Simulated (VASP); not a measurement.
Set up this calculation in VASP 6.6.1, as the native input.

```yaml
Task: single point
Functional: PBEsol
Potentials_or_basis: VASP PAW PBE potentials, release 64 (Os)
Cutoff: 520 eV
k_mesh: 14 × 14 × 14
Occupations: fermi-dirac, width 0.03 eV
Spin: no spin polarisation
Dipole_correction: no
Further_INCAR_settings: ALGO = Normal; EDIFF = 1e-07; NBANDS = 10
```

The structure of Os lies in POSCAR:

```
Os
1.0
    0.0389000000      1.9644500000      1.9644500000
    1.9644500000      0.0389000000      1.9644500000
    1.9644500000      1.9644500000      0.0389000000
Os
1
Direct
    0.0000000000      0.0000000000      0.0000000000
```

This cell differs from its parent crystal: equal xy, yz and zx shear strains of +2 %.

These files were run (other wordings do the same):

INCAR

```
  ALGO = Normal
  EDIFF = 1E-7
  ENCUT = 520
  GGA = PS
  ISIF = 2
  ISMEAR = -1
  LASPH = True
  LCHARG = False
  LREAL = False
  LWAVE = False
  NBANDS = 10
  NELM = 80
  PREC = Accurate
  SIGMA = 0.03
```

KPOINTS

```
k-points
0
Gamma
  14 14 14
```

Potentials or basis: VASP PAW PBE potentials, release 64 (Os).

The run is started by

```sh
$ cat potpaw_PBE.64/Os/POTCAR > POTCAR
$ mpirun -np 1 vasp_std > vasp.out
```

Results of the run:

The pressure is -19.5 GPa and the band gap on the k mesh is zero (bands 4 and 5 overlap by 3.48 eV).

Caveat: the cell differs from its parent crystal (equal xy, yz and zx shear strains of +2 %); the cell stands under tension; the PAW data sets were made with another functional, which shifts forces and pressure a little; spin-orbit coupling is left out, which moves the levels of the heavy elements.

Wall time 28 s on 1 thread of Intel Xeon 8481C, on a shared host, peak memory 0.18 GiB.
